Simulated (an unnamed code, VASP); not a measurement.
## Two plane-wave programs on TaN

```
CELL_PARAMETERS angstrom
2.90508 0.00000 0.00000
-1.45254 2.51587 0.00000
0.00000 0.00000 2.85552
ATOMIC_POSITIONS crystal
Ta 0.33333 0.66667 0.50000
N 0.00000 0.00000 0.00000
```

Alike in both runs: task relaxation of cell and atoms; functional LDA; k mesh 18 × 18 × 14; occupations gaussian, width 0.1 eV; no spin polarisation.

```csv
,VASP,unnamed code
version,VASP 6.6.1,unnamed code
potentials or method,"VASP PAW LDA potentials, release 64 (Ta_pv, N)","scalar-relativistic, plane waves, PAW"
plane-wave cutoff (eV),600,420
valence electrons in the cell,16,18
```

The unnamed code gave:

| Item | Value |
| --- | --- |
| gap on the k mesh at the Fermi level, each at its own relaxed structure (eV) | none |
| relaxed volume (Å³/atom) | 10.43 |
| relaxed length of the cell vector where the two differ most in proportion (Å) | 2.907 |

Q: Estimate VASP's values.

A: gap on the k mesh at the Fermi level, each at its own relaxed structure (eV): none; relaxed volume (Å³/atom): 10.49; relaxed length of the cell vector where the two differ most in proportion (Å): 2.912.

LDA's correlation is that of Perdew and Zunger in VASP and of Perdew and Wang (1992) in the unnamed code. A gap of «none» marks a metal or a gap that the smearing closes. VASP's potentials hold 16 valence electrons a cell and the unnamed code's 18, so a difference there can come from the potentials and not from the codes.

Spin-orbit coupling is off throughout.

Cost of the runs:

|  | VASP | unnamed code |
| --- | --- | --- |
| wall time | not given | 12 s |
| run on | 1 core | 1 thread |
| processor | Intel Xeon 8259CL | AMD EPYC 9R45 (Zen 5) |
| launch command | `mpirun -np 1 vasp_std > vasp.out` | `dft run input.yaml --threads 1 --pin off --max-ram 3072MiB --backend cpu --events-out ev --progress --plain --runs-dir out` |

Each time is that of a single run on a shared host, so it is rough. The unnamed code's time covers its whole relaxation, of 4 steps. The unnamed code was a development build. These times show the scale of the cost.
